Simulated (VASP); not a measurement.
# Te (C2/m) in VASP: a series of runs, part 2 of 2

VASP 6.6.1. Earlier steps stand in the parts before.

## 3. Electric field gradients, LDA (26.75 Å³/atom)

This run uses another cell than the first one, of 26.75 Å³/atom.

INCAR

```
  ALGO = Normal
  EDIFF = 1E-8
  ENCUT = 520
  GGA = CA
  ISIF = 2
  ISMEAR = -1
  LASPH = T
  LCHARG = F
  LEFG = T
  LREAL = F
  LWAVE = F
  NBANDS = 16
  NELM = 60
  PREC = Accurate
  SIGMA = 0.05
```

KPOINTS

```
k-points
0
Gamma
  8 8 8
```

POSCAR

```
Te
1.0
    4.2481668808     -2.3790777987      0.0000000000
    4.2481668808      2.3790777987      0.0000000000
   -0.1308833919      0.0000000000      3.9704974388
Te
3
Direct
    0.6760000000      0.6760000000      0.6750000000
    0.3240000000      0.3240000000      0.3250000000
    0.0000000000      0.0000000000      0.0000000000
```

Potentials or basis: VASP PAW LDA potentials, release 64 (Te).

Command:

```sh
$ cat potpaw_LDA.64/Te/POTCAR > POTCAR
$ mpirun -np 1 vasp_std > vasp.out
```

OUTCAR:

```text
EDIFF = 1E-8
   ENCUT = 520
   GGA = CA
   ISIF = 2
   ISMEAR = -1
   LASPH = T
   LREAL = F
   NELM = 60
   PREC = Accurate

 ion  position               nearest neighbor table
   1  0.676  0.676  0.675-   3 3.00   2 3.05   2 3.05   3 3.11   3 3.11   2 3.26
   2  0.324  0.324  0.325-   3 3.00   1 3.05   1 3.05   3 3.11   3 3.11   1 3.26
   3  0.000  0.000  0.000-   1 3.00   2 3.00   1 3.11   1 3.11   2 3.11   2 3.11

  LATTYP: Found a base centered monoclinic cell.
 ALAT       =     8.4963337616
 B/A-ratio  =     0.5600245625
 C/A-ratio  =     0.4675727418
 COS(beta)  =    -0.0329460833

  Lattice vectors:

 A1 = (   4.2481668808,  -2.3790777987,   0.0000000000)
 A2 = (   4.2481668808,   2.3790777987,   0.0000000000)
 A3 = (  -0.1308833919,   0.0000000000,   3.9704974388)

Analysis of symmetry for initial positions (statically):
=====================================================================
 Subroutine PRICEL returns:
 Original cell was already a primitive cell.

 Routine SETGRP: Setting up the symmetry group for a
[... 652 lines left out ...]

 POSITION                                       TOTAL-FORCE (eV/Angst)
 -----------------------------------------------------------------------------------
      5.65518      0.00000      2.68009        -0.389008      0.000000     -0.194320
      2.71028      0.00000      1.29041         0.389008      0.000000      0.194320
      0.00000      0.00000      0.00000        -0.000000      0.000000      0.000000
 -----------------------------------------------------------------------------------
    total drift:                               -0.000000      0.000000      0.000000

  FREE ENERGIE OF THE ION-ELECTRON SYSTEM (eV)
  ---------------------------------------------------
  free  energy   TOTEN  =       -11.1384648761 eV

  energy  without entropy=      -11.1238536665  energy(sigma->0) =      -11.13115927

 Electric field gradients (V/A^2)
---------------------------------------------------------------------
 ion       V_xx      V_yy      V_zz      V_xy      V_xz      V_yz
---------------------------------------------------------------------
   1     105.602   164.221  -269.823    -0.000   -50.196    -0.000
   2     105.602   164.221  -269.823    -0.000   -50.196    -0.000
   3     244.506    57.345  -301.850     0.000    73.944    -0.000
---------------------------------------------------------------------

 Electric field gradients after diagonalization (V/A^2)
 (convention: |V_zz| > |V_xx| > |V_yy|)
----------------------------------------------------------------------
 ion       V_xx      V_yy      V_zz     asymmetry (V_yy - V_xx)/ V_zz
----------------------------------------------------------------------
   1     164.221   112.197  -276.419       0.188
   2     164.221   112.197  -276.419       0.188
   3     254.337    57.345  -311.681       0.632
----------------------------------------------------------------------

           NMR quadrupolar parameters

 Cq : quadrupolar parameter    Cq=e*Q*V_zz/h
 eta: asymmetry parameters     (V_yy - V_xx)/ V_zz
 Q  : nuclear electric quadrupole moment in mb (millibarn)
----------------------------------------------------------------------
 ion       Cq(MHz)       eta       Q (mb)
----------------------------------------------------------------------
   1      -0.668       0.188       1.000
   2      -0.668       0.188       1.000
   3      -0.754       0.632       1.000
----------------------------------------------------------------------
```

OSZICAR:

```text
N       E                     dE             d eps       ncg     rms          rms(c)
DAV:   1     0.674540200131E+02    0.67454E+02   -0.66448E+03  4800   0.910E+02
DAV:   2    -0.730093427722E+01   -0.74755E+02   -0.71182E+02  6512   0.141E+02
DAV:   3    -0.111031402525E+02   -0.38022E+01   -0.37670E+01  5816   0.343E+01
DAV:   4    -0.111507601902E+02   -0.47620E-01   -0.47596E-01  6512   0.477E+00
DAV:   5    -0.111518120448E+02   -0.10519E-02   -0.10518E-02  6272   0.702E-01    0.144E+01
DAV:   6    -0.111426609425E+02    0.91511E-02   -0.41631E-03  6384   0.347E-01    0.882E+00
DAV:   7    -0.111385565308E+02    0.41044E-02   -0.70090E-03  6104   0.434E-01    0.212E-01
DAV:   8    -0.111384705564E+02    0.85974E-04   -0.50845E-04  5912   0.132E-01    0.107E-01
DAV:   9    -0.111384656257E+02    0.49306E-05   -0.48077E-05  6568   0.375E-02    0.332E-02
DAV:  10    -0.111384648835E+02    0.74225E-06   -0.32518E-06  6184   0.107E-02    0.124E-02
DAV:  11    -0.111384648820E+02    0.14903E-08   -0.26055E-07  6688   0.295E-03    0.264E-03
DAV:  12    -0.111384648761E+02    0.58797E-08   -0.19060E-08  5024   0.826E-04
   1 F= -.11138465E+02 E0= -.11131159E+02  d E =-.146112E-01
```

stdout:

```text
POSCAR found type information on POSCAR Te
 POSCAR found :  1 types and       3 ions
 scaLAPACK will be used
 LDA part: xc-table for (Slater(with rela. corr.)+CA(PZ))
 , standard interpolation
 POSCAR, INCAR and KPOINTS ok, starting setup
 FFT: planning ... GRIDC
 FFT: planning ... GRID_SOFT
 FFT: planning ... GRID
 WAVECAR not read
 entering main loop
ion   1

ion   2

ion   3
```

It took 96 s on 1 thread of Intel Xeon Platinum 8275CL at 3.00GHz (Skylake/Cascade Lake), shared host; peak memory 0.27 GiB.

What came out:

| Property | Result |
| --- | --- |
| Free energy | -11.1385 eV |
| Pressure | 4.0 GPa |
| Largest force | 0.435 eV/Å |
| Band gap on the k mesh | zero (bands 9 and 10 overlap by 3.37 eV) |
| Largest electric field gradient by atom | Te -276.4, -311.7 (each value once) V/Å² |

Forces in eV/Å, atoms in the order of the input:
```
Te  -0.389  0.000 -0.194
Te   0.389  0.000  0.194
Te   0.000  0.000  0.000
```

Electric field gradients, principal values (V/Å²):
```tsv
atom	least	middle	greatest (by size)
1 Te	112.197	164.221	-276.419
2 Te	112.197	164.221	-276.419
3 Te	57.345	254.337	-311.681
```

Caveat: the cell stands under pressure; without QUAD_EFG the Cq values of the log hold for a quadrupole moment of 1 mb, not for the nuclei; spin-orbit coupling is left out, which moves the levels of the heavy elements.

## 4. Electric field gradients, LDA (26.75 Å³/atom)

This run uses another cell than the first one, of 26.75 Å³/atom.

INCAR

```
SYSTEM = Te
PREC     = Accurate       ! precision mode
ENCUT    = 520            ! plane-wave cutoff, eV
EDIFF    = 1E-8           ! SCF threshold, eV
ISMEAR   = -1             ! smearing method
SIGMA    = 0.05           ! smearing width, eV
LREAL    = .False.        ! projectors in reciprocal space
LASPH    = .True.         ! aspherical terms in the spheres
NELM     = 80             ! most SCF steps
ALGO     = Normal         ! electronic algorithm
ISIF     = 2              ! what is computed and relaxed
LWAVE    = .False.        ! write WAVECAR
LCHARG   = .False.        ! write CHGCAR
LEFG     = .True.       
NBANDS   = 16             ! bands
```

KPOINTS

```
Automatic mesh
0
Gamma
  8 8 8
  0 0 0
```

POSCAR is that of step 3.

Potentials or basis: VASP PAW LDA potentials, release 64 (Te).

Command:

```sh
$ cat potpaw_LDA.64/Te/POTCAR > POTCAR
$ mpirun -np 1 vasp_std > vasp.out
```

OUTCAR:

```text
SYSTEM = Te
   PREC = Accurate
   ENCUT = 520
   EDIFF = 1E-8
   ISMEAR = -1
   LREAL = .False.
   LASPH = .True.
   NELM = 80
   ISIF = 2

 ion  position               nearest neighbor table
   1  0.676  0.676  0.675-   3 3.00   2 3.05   2 3.05   3 3.11   3 3.11   2 3.26
   2  0.324  0.324  0.325-   3 3.00   1 3.05   1 3.05   3 3.11   3 3.11   1 3.26
   3  0.000  0.000  0.000-   1 3.00   2 3.00   1 3.11   1 3.11   2 3.11   2 3.11

  LATTYP: Found a base centered monoclinic cell.
 ALAT       =     8.4963337616
 B/A-ratio  =     0.5600245625
 C/A-ratio  =     0.4675727418
 COS(beta)  =    -0.0329460833

  Lattice vectors:
[... 677 lines left out ...]

 Electric field gradients (V/A^2)
---------------------------------------------------------------------
 ion       V_xx      V_yy      V_zz      V_xy      V_xz      V_yz
---------------------------------------------------------------------
   1     105.602   164.221  -269.823    -0.000   -50.196    -0.000
   2     105.602   164.221  -269.823    -0.000   -50.196    -0.000
   3     244.506    57.345  -301.850     0.000    73.944    -0.000
---------------------------------------------------------------------

 Electric field gradients after diagonalization (V/A^2)
 (convention: |V_zz| > |V_xx| > |V_yy|)
----------------------------------------------------------------------
 ion       V_xx      V_yy      V_zz     asymmetry (V_yy - V_xx)/ V_zz
----------------------------------------------------------------------
   1     164.221   112.197  -276.419       0.188
   2     164.221   112.197  -276.419       0.188
   3     254.337    57.345  -311.681       0.632
----------------------------------------------------------------------

           NMR quadrupolar parameters

 Cq : quadrupolar parameter    Cq=e*Q*V_zz/h
 eta: asymmetry parameters     (V_yy - V_xx)/ V_zz
 Q  : nuclear electric quadrupole moment in mb (millibarn)
----------------------------------------------------------------------
 ion       Cq(MHz)       eta       Q (mb)
----------------------------------------------------------------------
   1      -0.668       0.188       1.000
   2      -0.668       0.188       1.000
   3      -0.754       0.632       1.000
----------------------------------------------------------------------
```

Wall time 95 s (1 thread of Intel Xeon Platinum 8275CL at 3.00GHz (Skylake/Cascade Lake), shared host); peak memory 0.27 GiB.

Results:

| Property | Result |
| --- | --- |
| Free energy | -11.1385 eV |
| Pressure | 4.0 GPa |
| Largest force | 0.435 eV/Å |
| Band gap on the k mesh | zero (bands 9 and 10 overlap by 3.37 eV) |
| Largest electric field gradient by atom | Te -276.4, -311.7 (each value once) V/Å² |

Forces in eV/Å, atoms in the order of the input:
```
Te  -0.389  0.000 -0.194
Te   0.389  0.000  0.194
Te   0.000  0.000  0.000
```

Electric field gradients, principal values (V/Å²):
| atom | least | middle | greatest (by size) |
| --- | --- | --- | --- |
| 1 Te | 112.197 | 164.221 | -276.419 |
| 2 Te | 112.197 | 164.221 | -276.419 |
| 3 Te | 57.345 | 254.337 | -311.681 |

Caveat: the cell stands under pressure; without QUAD_EFG the Cq values of the log hold for a quadrupole moment of 1 mb, not for the nuclei; spin-orbit coupling is left out, which moves the levels of the heavy elements.

## 5. Electric field gradients, LDA (27.02 Å³/atom)

This run uses another cell than the first one, of 27.02 Å³/atom.

INCAR

```
PREC = Accurate
ENCUT = 520
EDIFF = 1E-8
ISMEAR = -1
SIGMA = 0.05
LREAL = False
LASPH = True
NELM = 80
ALGO = Normal
ISIF = 2
LWAVE = False
LCHARG = False
LEFG = True
NBANDS = 16
```

KPOINTS

```
regular mesh
0
Gamma
  8 8 8
```

POSCAR

```
Te
1.0
    4.2621412146     -2.3869037689      0.0000000000
    4.2621412146      2.3869037689      0.0000000000
   -0.1313139325      0.0000000000      3.9835583797
Te
3
Direct
    0.6760000000      0.6760000000      0.6750000000
    0.3240000000      0.3240000000      0.3250000000
    0.0000000000      0.0000000000      0.0000000000
```

Potentials or basis: VASP PAW LDA potentials, release 64 (Te).

Command:

```sh
$ cat potpaw_LDA.64/Te/POTCAR > POTCAR
$ mpirun -np 1 vasp_std > vasp.out
```

OUTCAR:

```text
PREC = Accurate
   ENCUT = 520
   EDIFF = 1E-8
   ISMEAR = -1
   LREAL = False
   LASPH = True
   NELM = 80
   ISIF = 2

 ion  position               nearest neighbor table
   1  0.676  0.676  0.675-   3 3.01   2 3.06   2 3.06   3 3.12   3 3.12   2 3.27
   2  0.324  0.324  0.325-   3 3.01   1 3.06   1 3.06   3 3.12   3 3.12   1 3.27
   3  0.000  0.000  0.000-   1 3.01   2 3.01   1 3.12   1 3.12   2 3.12   2 3.12

  LATTYP: Found a base centered monoclinic cell.
 ALAT       =     8.5242824292
 B/A-ratio  =     0.5600245625
 C/A-ratio  =     0.4675727418
 COS(beta)  =    -0.0329460833

  Lattice vectors:

 A1 = (   4.2621412146,  -2.3869037689,   0.0000000000)
 A2 = (   4.2621412146,   2.3869037689,   0.0000000000)
 A3 = (  -0.1313139325,   0.0000000000,   3.9835583797)

Analysis of symmetry for initial positions (statically):
=====================================================================
 Subroutine PRICEL returns:
 Original cell was already a primitive cell.

 Routine SETGRP: Setting up the symmetry group for a
 base centered monoclinic supercell.

[... 650 lines left out ...]

 POSITION                                       TOTAL-FORCE (eV/Angst)
 -----------------------------------------------------------------------------------
      5.67378      0.00000      2.68890        -0.362779      0.000000     -0.189434
      2.71919      0.00000      1.29466         0.362779      0.000000      0.189434
      0.00000      0.00000      0.00000         0.000000      0.000000      0.000000
 -----------------------------------------------------------------------------------
    total drift:                               -0.000000      0.000000      0.000000

  FREE ENERGIE OF THE ION-ELECTRON SYSTEM (eV)
  ---------------------------------------------------
  free  energy   TOTEN  =       -11.1563330271 eV

  energy  without entropy=      -11.1416653794  energy(sigma->0) =      -11.14899920

 Electric field gradients (V/A^2)
---------------------------------------------------------------------
 ion       V_xx      V_yy      V_zz      V_xy      V_xz      V_yz
---------------------------------------------------------------------
   1     105.322   165.014  -270.336    -0.000   -50.878    -0.000
   2     105.322   165.014  -270.336     0.000   -50.878    -0.000
   3     245.377    57.162  -302.540     0.000    74.222     0.000
---------------------------------------------------------------------

 Electric field gradients after diagonalization (V/A^2)
 (convention: |V_zz| > |V_xx| > |V_yy|)
----------------------------------------------------------------------
 ion       V_xx      V_yy      V_zz     asymmetry (V_yy - V_xx)/ V_zz
----------------------------------------------------------------------
   1     165.014   112.091  -277.105       0.191
   2     165.014   112.091  -277.105       0.191
   3     255.254    57.162  -312.416       0.634
----------------------------------------------------------------------

           NMR quadrupolar parameters

 Cq : quadrupolar parameter    Cq=e*Q*V_zz/h
 eta: asymmetry parameters     (V_yy - V_xx)/ V_zz
 Q  : nuclear electric quadrupole moment in mb (millibarn)
----------------------------------------------------------------------
 ion       Cq(MHz)       eta       Q (mb)
----------------------------------------------------------------------
   1      -0.670       0.191       1.000
   2      -0.670       0.191       1.000
   3      -0.755       0.634       1.000
----------------------------------------------------------------------
```

OSZICAR:

```text
N       E                     dE             d eps       ncg     rms          rms(c)
DAV:   1     0.675496032705E+02    0.67550E+02   -0.66541E+03  4800   0.911E+02
DAV:   2    -0.728761675002E+01   -0.74837E+02   -0.71089E+02  6552   0.141E+02
DAV:   3    -0.111203897889E+02   -0.38328E+01   -0.38065E+01  5824   0.343E+01
DAV:   4    -0.111686906406E+02   -0.48301E-01   -0.48294E-01  6608   0.477E+00
DAV:   5    -0.111697524449E+02   -0.10618E-02   -0.10618E-02  6160   0.690E-01    0.141E+01
DAV:   6    -0.111604899678E+02    0.92625E-02   -0.45034E-03  6512   0.355E-01    0.865E+00
DAV:   7    -0.111564347157E+02    0.40553E-02   -0.75942E-03  6000   0.447E-01    0.220E-01
DAV:   8    -0.111563393667E+02    0.95349E-04   -0.54019E-04  5896   0.136E-01    0.110E-01
DAV:   9    -0.111563338744E+02    0.54924E-05   -0.51510E-05  6664   0.386E-02    0.340E-02
DAV:  10    -0.111563330317E+02    0.84268E-06   -0.34419E-06  6048   0.110E-02    0.131E-02
DAV:  11    -0.111563330336E+02   -0.19143E-08   -0.27980E-07  6728   0.304E-03    0.274E-03
DAV:  12    -0.111563330271E+02    0.64476E-08   -0.18354E-08  4904   0.821E-04
   1 F= -.11156333E+02 E0= -.11148999E+02  d E =-.146676E-01
```

Wall time 93 s (1 thread of Intel Xeon Platinum 8275CL at 3.00GHz (Skylake/Cascade Lake), shared host); peak memory 0.27 GiB.

What came out:

* Free energy: -11.1563 eV
* Pressure: 3.2 GPa
* Largest force: 0.409 eV/Å
* Band gap on the k mesh: zero (bands 9 and 10 overlap by 3.31 eV)
* Largest electric field gradient by atom: Te -277.1, -312.4 (each value once) V/Å²

Forces in eV/Å, atoms in the order of the input:
```
Te  -0.363  0.000 -0.189
Te   0.363  0.000  0.189
Te   0.000  0.000  0.000
```

Electric field gradients, principal values (V/Å²):
| atom | least | middle | greatest (by size) |
| --- | --- | --- | --- |
| 1 Te | 112.091 | 165.014 | -277.105 |
| 2 Te | 112.091 | 165.014 | -277.105 |
| 3 Te | 57.162 | 255.254 | -312.416 |

Caveat: the cell stands under pressure; without QUAD_EFG the Cq values of the log hold for a quadrupole moment of 1 mb, not for the nuclei; spin-orbit coupling is left out, which moves the levels of the heavy elements.

## 6. The runs side by side

| cell | gap on the mesh (eV) | pressure (GPa) | largest force (eV/Å) |
| --- | --- | --- | --- |
| a = 4.837, b = 4.837, c = 3.946 Å, angles 91.6, 91.6, 58.5°, 3 atoms | none | 5.7 | 0.49 |
| a = 4.869, b = 4.869, c = 3.973 Å, angles 91.6, 91.6, 58.5°, 3 atoms | none | 4.0 | 0.43 |
| a = 4.885, b = 4.885, c = 3.986 Å, angles 91.6, 91.6, 58.5°, 3 atoms | none | 3.2 | 0.41 |

Alike in all rows: task electric field gradients; level LDA; potentials or basis VASP PAW LDA potentials, release 64 (Te); no spin polarisation; k mesh 8 × 8 × 8; cutoff (eV) 520; smearing fermi-dirac 0.05 eV.

Caveats: the cell stands under pressure; spin-orbit coupling is left out, which moves the levels of the heavy elements.

Total energies depend on the potentials used, so only differences within one code and one set of settings carry meaning.
